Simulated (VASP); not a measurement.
Crystal: Er2O.

```
Er O
1.0
     0.00000    3.15229    3.15229
     3.15229    0.00000    3.15229
     3.15229    3.15229    0.00000
Er O
2 1
Cartesian
  4.7284 4.7284 4.7284
  1.5761 1.5761 1.5761
  3.1523 3.1523 3.1523
```

The cell was built from a structure type or drawn by symmetry, and may not be a known phase.

| Quantity | Value |
| --- | --- |
| Program | VASP 6.6.1 |
| Task | relaxation of cell and atoms |
| Functional | PBE |
| Potentials or basis | VASP PAW PBE potentials, release 64 (Er_3, O), 4f in core |
| Cutoff | 600 eV |
| k mesh | 6 × 6 × 6 |
| Occupations | gaussian, width 0.1 eV |
| Spin | no spin polarisation |

At the start: pressure -7.6 GPa; volume 20.88 Å³/atom.

Q: Where does the relaxation end?

A: Over 3 steps the energy falls by 72.8 meV/atom and the volume is 18.16 Å³/atom (-13.0 %); space group Fm-3m (No. 225, to 0.1 Å) before and after.

The path:
```
step  energy change (eV)  largest force (eV/Å)  pressure (GPa)  volume (Å³)
   1              0.0000                0.0000           -7.59        62.65
   2             -0.2179                0.0000            0.53        54.10
   3             -0.2185                0.0000            0.01        54.48
```

Final structure:
```xyz
3
Lattice="0.0000 3.0088 3.0088 3.0088 0.0000 3.0088 3.0088 3.0088 0.0000" Properties=species:S:1:pos:R:3 pbc="T T T"
Er    4.5132    4.5132    4.5132
Er    1.5044    1.5044    1.5044
O     3.0088    3.0088    3.0088
```

Caveat: the run has no spin polarisation.

Time and hardware: the PBE cell relaxation behind this (3 atoms in its input) took 51 s of wall time on one MPI rank of Intel Xeon Platinum 8375C (Ice Lake). Launch command: `mpirun -np 1 vasp_std > vasp.out`. The host was shared with other jobs, which can slow a run.
